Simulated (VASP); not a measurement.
A run of VASP 6.6.1:

File INCAR:

```
ALGO = Normal
EDIFF = 1E-7
ENCUT = 520
GGA = PE
ISIF = 2
ISMEAR = -1
LASPH = True
LCHARG = False
LREAL = False
LWAVE = False
NBANDS = 64
NELM = 100
PREC = Accurate
SIGMA = 0.05
```

KPOINTS

```
k-points
0
Gamma
  2 2 1
```

File POSCAR:

```
WS2
1.0
    6.3600000000      0.0000000000      0.0000000000
   -3.1800000000      5.5079220000      0.0000000000
    0.0000000000      0.0000000000     14.1500000000
W S
4 8
Direct
   -0.0463760556      0.0417761907      0.1864028269
   -0.0279748206      0.5604654532      0.1975123675
    0.4952561885      0.0762356475      0.1856113074
    0.4640116289      0.5470484150      0.1843957597
    0.3344882885      0.2269639984      0.2961978799
    0.3283740293      0.2081002600      0.0798727915
    0.2937445247      0.7192186091      0.3049116608
    0.2976911222      0.7030237538      0.0732862191
    0.8355349644      0.2462271615      0.3073286219
    0.8040107369      0.2323925430      0.0727773852
    0.8091015755      0.7297125849      0.3010035336
    0.8000550948      0.7080347180      0.0779081272
```

Potentials or basis: VASP PAW PBE potentials, release 64 (W_sv, S).

Command:

```bash
$ cat potpaw_PBE.64/W_sv/POTCAR potpaw_PBE.64/S/POTCAR > POTCAR
$ mpirun -np 1 vasp_std > vasp.out
```

Hardware: 1 thread of Intel(R) Xeon(R) Platinum 8559C (Emerald Rapids), with other jobs on the host.

**Question.** How long does it take, and how much memory?

**Answer.** Run time: 3.9 min on 1 thread of Intel(R) Xeon(R) Platinum 8559C (Emerald Rapids) (shared host), peak memory 0.55 GiB. Counts: scf iterations 25, k points 4.
